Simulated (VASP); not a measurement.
The system is AlPt.

```xyz
2
Lattice="3.0915 0.0000 0.0000 0.0000 3.0915 0.0000 0.0000 0.0000 3.0915" Properties=species:S:1:pos:R:3 pbc="T T T"
Al    0.0000    0.0000    0.0000
Pt    1.5458    1.5458    1.5458
```

| Item | Value |
| --- | --- |
| Program | VASP 6.6.1 |
| Task | relaxation of cell and atoms |
| Functional | LDA |
| Potentials or basis | VASP PAW LDA potentials, release 64 (Al, Pt) |
| Cutoff | 500 eV |
| k mesh | 13 × 13 × 13 |
| Occupations | methfessel-paxton, width 0.15 eV |
| Spin | no spin polarisation |

At the start: pressure -9.3 GPa; volume 14.77 Å³/atom.

Q: How do energy, volume and symmetry change on relaxing?

A: Over 4 steps the energy falls by 21.5 meV/atom and the volume is 14.07 Å³/atom (-4.8 %); space group Pm-3m (No. 221, to 0.1 Å) before and after.

The path:
| step | energy change (eV) | largest force (eV/Å) | pressure (GPa) | volume (Å³) |
| --- | --- | --- | --- | --- |
| 1 | 0.0000 | 0.0000 | -9.31 | 29.55 |
| 2 | 0.0798 | 0.0000 | 20.02 | 26.03 |
| 3 | -0.0429 | 0.0000 | -0.24 | 28.17 |
| 4 | -0.0429 | 0.0000 | -0.02 | 28.14 |

Final structure:
```
Al Pt
1.0
     3.04172    0.00000    0.00000
     0.00000    3.04172    0.00000
     0.00000    0.00000    3.04172
Al Pt
1 1
Direct
  0.00000 0.00000 0.00000
  0.50000 0.50000 0.50000
```

Cost: the LDA cell relaxation behind this (2 atoms in its input) needed 34 s (wall time) on one MPI rank of Intel Xeon (Emerald Rapids). The command was `mpirun -np 1 vasp_std > vasp.out`. The host was shared with other jobs.
